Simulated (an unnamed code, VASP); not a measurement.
## Two plane-wave programs on SnO

```xyz
12
Lattice="3.8361 0.0000 0.0000 0.0000 3.8361 0.0000 0.0000 0.0000 26.8351" Properties=species:S:1:pos:R:3 pbc="T T T"
Sn    0.0004    0.0004    7.5000
Sn    1.9185    1.9185    9.8172
Sn    3.8356    3.8356   12.2589
Sn    1.9175    1.9175   14.5761
Sn    0.0004    0.0004   17.0179
Sn    1.9185    1.9185   19.3351
O     0.0007    1.9187    8.6586
O     1.9187    0.0007    8.6586
O     3.8354    1.9173   13.4176
O     1.9173    3.8354   13.4176
O     0.0007    1.9187   18.1765
O     1.9187    0.0007   18.1765
```

Alike in both runs: task single point; functional PBE; dispersion D3(BJ); k mesh 9 × 9 × 1; occupations gaussian, width 0.1 eV; no spin polarisation.

|  | VASP | unnamed code |
| --- | --- | --- |
| version | VASP 6.6.1 | unnamed code |
| potentials or method | VASP PAW PBE potentials, release 64 (Sn_d, O) | scalar-relativistic, plane waves, PAW |
| plane-wave cutoff (eV) | 520 | 420 |
| valence electrons in the cell | 120 | 120 |

The unnamed code gave:

```
gap on the k mesh at the Fermi level (eV) : 0.65
least direct gap on the mesh (eV)         : 1.91
rms of the force components (eV/Å)        : 0.055
```

Question: What did VASP give for the same quantities?

Answer: gap on the k mesh at the Fermi level (eV): 0.65; least direct gap on the mesh (eV): 1.87; rms of the force components (eV/Å): 0.084.

The unnamed code's warnings: xc potential rough in thin density.

Time and hardware:

- unnamed code: 100 s of wall time on 1 thread of an Intel Xeon at 2.7 GHz, started by `dft run input.yaml --threads 1 --pin off --max-ram 2560MiB --backend cpu --events-out ev --progress --plain --runs-dir out`.

Each run was timed once on a host shared with other jobs, which can slow it. A run may also have computed things that aren't shown. The unnamed code was a development build. These times show the scale of the cost.
